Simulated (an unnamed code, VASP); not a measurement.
## MnHg: VASP beside the unnamed code

Contents of INCAR:

```
PREC = Accurate ; ENCUT = 680
EDIFF = 1E-6 ; ISMEAR = 0
SIGMA = 0.1 ; LREAL = F
LASPH = T ; NELM = 200
ALGO = Normal ; ISIF = 2
LWAVE = F ; LCHARG = F
ISPIN = 2 ; MAGMOM = 4 -4 0 0
LORBIT = 11 ; LMAXMIX = 4
GGA = PS ; NBANDS = 47
GGA_COMPAT = F
```

Contents of KPOINTS:

```
Automatic mesh
0
Gamma
  12 12 6
```

Contents of POSCAR:

```
MnHg
1.0
    3.0773733967      0.0000000000      3.0773733967
    0.0000000000      3.0773733967      3.0773733967
    0.0000000000      0.0000000000      6.1547467934
Mn Hg
2 2
Direct
    0.5000000000      0.5000000000      0.7500000000
    0.5000000000      0.5000000000      0.2500000000
    0.0000000000      0.0000000000      0.0000000000
    0.0000000000      0.0000000000      0.5000000000
```

Input for the unnamed code:

```yaml
crystal:
  lattice:
    - [3.0773733967, 0.0, 3.0773733967]
    - [0.0, 3.0773733967, 3.0773733967]
    - [0.0, 0.0, 6.1547467934]
  atoms:
    - { symbol: Mn, position: [0.5, 0.5, 0.75], spin: 4.0 }
    - { symbol: Hg, position: [0.0, 0.0, 0.0] }
    - { symbol: Mn, position: [0.5, 0.5, 0.25], spin: -4.0 }
    - { symbol: Hg, position: [0.0, 0.0, 0.5] }
basis:
  ecutwfc: 420
kpoints:
  mp_grid: { grid: [12, 12, 6] }
hamiltonian:
  xc: pbesol
scf:
  occupations: { method: gaussian, width: 0.1 }
  lower_state_search: "off"
output:
  forces: true
  stress: true
  eigenvalues: true
  populations: true
magnetization:
  spin_polarized: true
```

Alike in both runs: task single point; functional PBEsol; k mesh 12 × 12 × 6; occupations gaussian, width 0.1 eV; collinear spin.

```csv
,VASP,unnamed code
version,VASP 6.6.1,unnamed code
potentials or method,"VASP PAW PBE potentials, release 64 (Mn_sv, Hg_sv_GW)","scalar-relativistic, plane waves, PAW"
plane-wave cutoff (eV),680,420
valence electrons in the cell,70,70
```

The unnamed code gave:

```
gap on the k mesh at the Fermi level (eV)                     : none
pressure (GPa)                                                : 19.8
net moment per atom (μB)                                      : 0.00
size of the moment on the site where the two differ most (μB) : 3.25
```

Q: What did VASP give for the same quantities?

A: gap on the k mesh at the Fermi level (eV): none; pressure (GPa): 19.3; net moment per atom (μB): 0.00; size of the moment on the site where the two differ most (μB): 3.10.

VASP's potentials were made for PBE, not for PBEsol. Site moments also hang on the region over which each program counts them. A gap of «none» marks a metal or a gap that the smearing closes.

Spin-orbit coupling is off throughout.

How long it took:

|  | VASP | unnamed code |
| --- | --- | --- |
| wall time | not given | 8.4 s |
| run on | 1 core | 1 thread |
| processor | Intel Xeon Platinum 8488C (Sapphire Rapids) | Intel Xeon 6975P-C (Granite Rapids) |
| launch command | `mpirun -np 1 vasp_std > vasp.out` | `dft run input.yaml --threads 1 --pin off --max-ram 2560MiB --backend cpu --events-out ev --progress --plain --runs-dir out` |

Each time is that of a single run on a host shared with other jobs, which can slow it. A run may also have computed things that aren't shown. The unnamed code was a development build. These times show the scale of the cost.
